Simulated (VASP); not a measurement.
Set up this calculation in VASP 6.6.1, as the native input.

* Task: single point
* Functional: LDA
* Potentials or basis: VASP PAW LDA potentials, release 64 (La, As)
* Cutoff: 400 eV
* k mesh: 6 × 6 × 1
* Occupations: fermi-dirac, width 0.02 eV
* Spin: no spin polarisation
* Dipole correction: yes
* Further INCAR settings: ALGO = Normal; EDIFF = 1e-06; NBANDS = 15; NELMDL = -8

The structure of LaAs lies in POSCAR:

```
LaAs
1.0
    4.8658602277      0.0000000000      0.0000000000
   -2.4329301138      4.2139585684      0.0000000000
    0.0000000000      0.0000000000     24.6000000000
La As
1 1
Direct
    0.3333333333      0.6666666667      0.3332922381
    0.6666666667      0.3333333333      0.3333744286
```

The input as run:

INCAR

```
SYSTEM = LaAs
PREC = Accurate
ENCUT = 400
EDIFF = 1E-6
ISMEAR = -1
SIGMA = 0.02
LREAL = .False.
LASPH = .True.
NELM = 200
ALGO = Normal
ISIF = 2
LWAVE = .False.
LCHARG = .False.
LDIPOL = .True.
IDIPOL = 3
DIPOL = 0.5 0.5 0.333
NBANDS = 15
GGA_COMPAT = .False.
LMAXMIX = 6
NELMDL = -8
```

KPOINTS

```
Automatic mesh
0
Gamma
  6 6 1
  0 0 0
```

Potentials or basis: VASP PAW LDA potentials, release 64 (La, As).

The run is started by

```bash
$ cat potpaw_LDA.64/La/POTCAR potpaw_LDA.64/As/POTCAR > POTCAR
$ mpirun -np 1 vasp_std > vasp.out
```

Results of the run:

| Quantity | Value |
| --- | --- |
| Band gap on the k mesh | 1.08 eV (least direct gap 1.49 eV) |

Caveat: spin-orbit coupling is left out, which moves the levels of the heavy elements.

Wall time 65 s on 1 thread of Intel Xeon 8481C (shared host), peak memory 0.34 GiB.
